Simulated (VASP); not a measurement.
Write the native input for VASP 6.6.1 that does the following.

```yaml
Task: single point
Functional: PBE
Potentials_or_basis: VASP PAW PBE potentials, release 64 (H, Si, B, Cl)
Cutoff: 420 eV
k_mesh: 1 × 1 × 1
Occupations: fermi-dirac, width 0.05 eV
Spin: no spin polarisation
Dipole_correction: no
Further_INCAR_settings: LREAL = Auto; ALGO = Normal; EDIFF = 1e-06; NBANDS = 80; NELMDL = -8
```

The structure of Si20BH10Cl3 lies in POSCAR:

```
Si20BH10Cl3
1.0
    7.6791800000      0.0000000000      0.0000000000
    0.0000000000      7.6791800000      0.0000000000
    0.0000000000      0.0000000000     21.2543620000
H Si B Cl
10 20 1 3
Direct
    0.4093926695      0.0000000000      0.0470491657
    0.0906086327      0.0000000000      0.0470491657
    0.9093939718      0.0000000000      0.0470491657
    0.5906099349      0.0000000000      0.0470491657
    0.4093926695      0.5000013022      0.0470491657
    0.0906086327      0.5000013022      0.0470491657
    0.9093939718      0.5000013022      0.0470491657
    0.5906099349      0.5000013022      0.0470491657
    0.2673983420      0.4698418321      0.3991651220
    0.7604457768      0.4808195667      0.3916278456
    0.2500006511      0.0000000000      0.0877702186
    0.7500019533      0.0000000000      0.0877702186
    0.2500006511      0.5000013022      0.0877702186
    0.7500019533      0.5000013022      0.0877702186
    0.2501569178      0.2527483403      0.1456736269
    0.7502363534      0.2530869181      0.1458853481
    0.2500527400      0.7458739084      0.1551634436
    0.7501191533      0.7452748861      0.1552622469
    0.0014324446      0.2590641188      0.2058683295
    0.4997148133      0.2591422522      0.2060659360
    0.0005990223      0.7271609729      0.2190891451
    0.4997669022      0.7271349285      0.2191738336
   -0.0003646223      0.0116288458      0.2701516046
    0.5003398800      0.0116679125      0.2702692276
    0.0033336893      0.4869530340      0.2793308969
    0.4979437909      0.4877083230      0.2802812900
    0.2499355400      0.1070036124      0.3193932615
    0.7502493756      0.1056232566      0.3204095235
    0.2510294068      0.4138332478      0.3312167168
    0.7516687980      0.4115413364      0.3243146042
    0.9798702466      0.4695162765      0.4861825540
    1.0997788826      0.2769175876      0.4779301303
    1.0866264367      0.6695246107      0.4776666550
    0.7529710203      0.4624321868      0.4858908491
```

The input as run:

INCAR

```
SYSTEM = Si20BH10Cl3
ALGO = Normal
EDIFF = 1E-6
ENCUT = 420
GGA = PE
GGA_COMPAT = .False.
ISIF = 2
ISMEAR = -1
LASPH = .True.
LCHARG = .False.
LREAL = Auto
LWAVE = .False.
NBANDS = 80
NELM = 120
NELMDL = -8
PREC = Accurate
SIGMA = 0.05
```

KPOINTS

```
k-points
0
Gamma
  1 1 1
  0 0 0
```

Potentials or basis: VASP PAW PBE potentials, release 64 (H, Si, B, Cl).

Run with:

```bash
$ cat potpaw_PBE.64/H/POTCAR potpaw_PBE.64/Si/POTCAR potpaw_PBE.64/B/POTCAR potpaw_PBE.64/Cl/POTCAR > POTCAR
$ mpirun -np 1 vasp_gam > vasp.out
```

It gave:

```json
{"Largest force": "2.045 eV/Å"}
```

Caveat: the k points lie up to 0.82 Å⁻¹ apart, too coarse for converged energies, forces and pressures; there is no dipole correction, which matters where the two faces differ.

Run time: 2.7 min on 1 thread of Intel Xeon 8481C, with other jobs on the host, peak memory 0.82 GiB.
